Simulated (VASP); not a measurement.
Here is a VASP 6.6.1 calculation.

Contents of INCAR:

```
PREC = Accurate
ENCUT = 520
EDIFF = 1E-6
ISMEAR = 0
SIGMA = 0.02
LREAL = False
LASPH = True
NELM = 80
ALGO = Normal
ISIF = 2
LWAVE = False
LCHARG = True
GGA = PE
IVDW = 12
LELF = True
LVHAR = True
NBANDS = 20
```

The input KPOINTS:

```
Automatic mesh
0
Gamma
  12 12 12
```

POSCAR

```
MoS2
1.0
    1.5702317276      0.9065737106      5.8632889179
   -1.5702317276      0.9065737106      5.8632889179
    0.0000000000     -1.8131474213      5.8632889179
Mo S
1 2
Direct
    0.0000684920      0.0000684920      0.0000684920
    0.2445923613      0.2445923613      0.2445923613
    0.4223391468      0.4223391468      0.4223391468
```

Potentials or basis: VASP PAW PBE potentials, release 64 (Mo_sv, S).

Run with:

```console
$ cat potpaw_PBE.64/Mo_sv/POTCAR potpaw_PBE.64/S/POTCAR > POTCAR
$ mpirun -np 1 vasp_std > vasp.out
```

Estimate the largest force.

0.012 eV/Å.

What does it give for the band gap on the k mesh?

0.69 eV (least direct gap 1.80 eV).

Forces on the atoms (eV/Å):
```
Mo   0.000  0.000  0.000
S    0.000  0.000  0.011
S    0.000  0.000 -0.012
```

A k mesh can miss the band edges.

The PBE+D3(BJ) single point behind this (3 atoms in its input) needed 6.2 min of wall time on one MPI rank of AMD EPYC 9R45 (Zen 5). The host was shared with other jobs.
